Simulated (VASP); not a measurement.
A run of VASP 6.6.1 is set up as follows.

INCAR

```
SYSTEM = LaHf7O15
  PREC = Accurate
  ENCUT = 520
  EDIFF = 1E-6
  ISMEAR = -1
  SIGMA = 0.01
  LREAL = .FALSE.
  LASPH = .TRUE.
  NELM = 200
  ALGO = Normal
  ISIF = 2
  LWAVE = .FALSE.
  LCHARG = .TRUE.
  GGA = PE
  LELF = .TRUE.
  LVHAR = .TRUE.
  NELECT = 170.0
  NBANDS = 102
  GGA_COMPAT = .FALSE.
  LMAXMIX = 6
```

Contents of KPOINTS:

```
Automatic mesh
0
G
  1 1 1
  0 0 0
```

The input POSCAR:

```
LaHf7O15
1.0
    0.0000000000      5.0697034800      5.1017273300
    5.2943205200      0.0000000000      5.1017273300
    5.2943205200      5.0697034800      0.0000000000
Hf La O
7 1 15
Direct
    0.2783218430      0.0093620244      0.0090739360
    0.2825751974      0.4746143576      0.9987646659
    0.8103660169      0.9915147519      0.4711021073
    0.2044411942      0.0485163309      0.5000927195
    0.7303651777      0.5205317174     -0.0020666795
    0.2605928819      0.4955715767      0.4703635393
    0.7609006275      0.9909031584      0.9663094258
    0.7350296190      0.5319005385      0.4973230060
    0.0066090229      0.2834618937      0.0962051014
    0.6736308385      0.6967026844      0.1716409733
    0.3687770030      0.4200210124      0.7159184958
    0.8464520970      0.9080640927      0.2299019117
    0.1325830235      0.3905747197      0.3425187036
    0.6099523165      0.9241981124      0.8068643887
    0.3524292774      0.6657390275      0.0905268043
    0.8727024047      0.1460735744      0.6008168407
    0.1623706501      0.8485059266      0.3922191355
    0.6363363880      0.3499366877      0.9158959269
    0.4037897123      0.0949391504      0.1550375287
    0.8968975275      0.6155079510      0.6509583601
    0.2088975887      0.1394481156      0.7171753857
    0.0982884782      0.7847159046      0.8327020390
    0.5759725042      0.2892155729      0.3515121655
```

Potentials or basis: VASP PAW PBE potentials, release 64 (Hf_pv, La, O).

Run with:

```bash
$ cat potpaw_PBE.64/Hf_pv/POTCAR potpaw_PBE.64/La/POTCAR potpaw_PBE.64/O/POTCAR > POTCAR
$ mpirun -np 1 vasp_gam > vasp.out
```

**Question.** What does it give for the largest force?

**Answer.** 0.213 eV/Å.

Forces on the atoms (eV/Å):
```
Hf  -0.009  0.060  0.052
Hf  -0.028  0.062  0.023
Hf   0.009  0.061  0.045
Hf   0.128 -0.167 -0.035
Hf   0.037 -0.010 -0.043
Hf  -0.049  0.001 -0.003
Hf  -0.032 -0.013 -0.082
La  -0.029  0.007 -0.001
O   -0.054 -0.055 -0.007
O   -0.098 -0.063  0.074
O    0.064 -0.058 -0.029
O    0.060 -0.051  0.015
O   -0.092  0.091  0.056
O    0.034  0.002  0.012
O   -0.005  0.017  0.012
O   -0.100  0.095 -0.050
O    0.029 -0.051 -0.027
O    0.075  0.012 -0.030
O   -0.013 -0.050 -0.014
O    0.055  0.038  0.032
O   -0.044  0.027 -0.008
O    0.019  0.030  0.002
O    0.044  0.017  0.008
```

Caveat: the k points lie up to 1.06 Å⁻¹ apart, too coarse for converged energies, forces and pressures; the cell carries a net charge on a neutralising background, which shifts energy and pressure.

The PBE single point behind this (23 atoms in its input) took 1.8 min of wall time on one MPI rank of AMD EPYC (Zen 3). The host was shared with other jobs, which can slow a run.
